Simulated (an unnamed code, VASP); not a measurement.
Na3H: VASP beside the unnamed code

INCAR

```
PREC     = Accurate       # precision mode
ENCUT    = 970            # plane-wave cutoff, eV
EDIFF    = 1E-7           # SCF threshold, eV
ISMEAR   = 0              # smearing method
SIGMA    = 0.1            # smearing width, eV
LREAL    = False          # projectors in reciprocal space
LASPH    = True           # aspherical terms in the spheres
NELM     = 120            # most SCF steps
ALGO     = Normal         # electronic algorithm
ISIF     = 3              # what is computed and relaxed
LWAVE    = False          # write WAVECAR
LCHARG   = False          # write CHGCAR
GGA      = PE             # functional
IBRION   = 2              # ionic algorithm
NSW      = 90             # ionic steps
EDIFFG   = -0.04          # ionic threshold
GGA_COMPAT= False        
NELMIN   = 4
```

KPOINTS

```
Automatic mesh
0
Gamma
  6 6 4
```

POSCAR

```
Na3H
1.0
    4.3916586300      0.0000000000      0.0000000000
   -2.1958293200      3.8032879400      0.0000000000
    0.0000000000      0.0000000000      4.0855780300
Na H
3 1
Direct
    0.5000000000      0.0000000000      0.0000000000
    0.0000000000      0.5000000000      0.0000000000
    0.5000000000      0.5000000000      0.0000000000
    0.0000000000      0.0000000000      0.0000000000
```

Input for the unnamed code:

```yaml
crystal:
  lattice:
    - [4.39165863, 0.0, 0.0]
    - [-2.19582932, 3.80328794, 0.0]
    - [0.0, 0.0, 4.08557803]
  atoms:
    - { symbol: Na, position: [0.5, 0.0, 0.0] }
    - { symbol: Na, position: [0.0, 0.5, 0.0] }
    - { symbol: Na, position: [0.5, 0.5, 0.0] }
    - { symbol: H, position: [0.0, 0.0, 0.0] }
basis:
  ecutwfc: 420
kpoints:
  mp_grid: { grid: [6, 6, 4] }
hamiltonian:
  xc: pbe
scf:
  occupations: { method: gaussian, width: 0.1 }
  lower_state_search: "off"
output:
  forces: true
  stress: true
  eigenvalues: true
relax:
  adjacent_minimum: "off"
  f_tol: 0.04
  max_steps: 70
  cell: { stress_tol: 0.4 }
```

Alike in both runs: task relaxation of cell and atoms; functional PBE; k mesh 6 × 6 × 4; occupations gaussian, width 0.1 eV; no spin polarisation.

```csv
,VASP,unnamed code
version,VASP 6.6.1,unnamed code
potentials or method,"VASP PAW PBE potentials, release 64 (Na_sv, H), cutoff 970 eV","scalar-relativistic, plane waves, PAW"
valence electrons in the cell,28,28
```

The unnamed code gave:

```
gap on the k mesh at the Fermi level, each at its own relaxed structure (eV) : none
relaxed volume (Å³/atom)                                                     : 28.66
relaxed cell length with the largest relative difference (Å)                 : 6.191
```

Task: What did VASP give for the same quantities?

Result: gap on the k mesh at the Fermi level, each at its own relaxed structure (eV): none; relaxed volume (Å³/atom): 23.14; relaxed cell length with the largest relative difference (Å): 5.573.

A gap of «none» marks a metal or a gap that the smearing closes. One of these differences is far larger than is usual between the two programs; its cause wasn't traced.

The k mesh is coarse, so the values compare programs but aren't converged. Noted on VASP's run: the volume moved by over 15 %.

Run times:

- unnamed code: 10 s of wall time on 1 thread of an AMD EPYC 9R14 (Zen 4), started by `dft run input.yaml --threads 1 --pin off --max-ram 2560MiB --backend cpu --events-out ev --progress --plain --runs-dir out`.

Each run was timed once on a host shared with other jobs, which can slow it. The unnamed code's time covers its whole relaxation, of 12 steps. The unnamed code was a development build. These times show the scale of the cost.
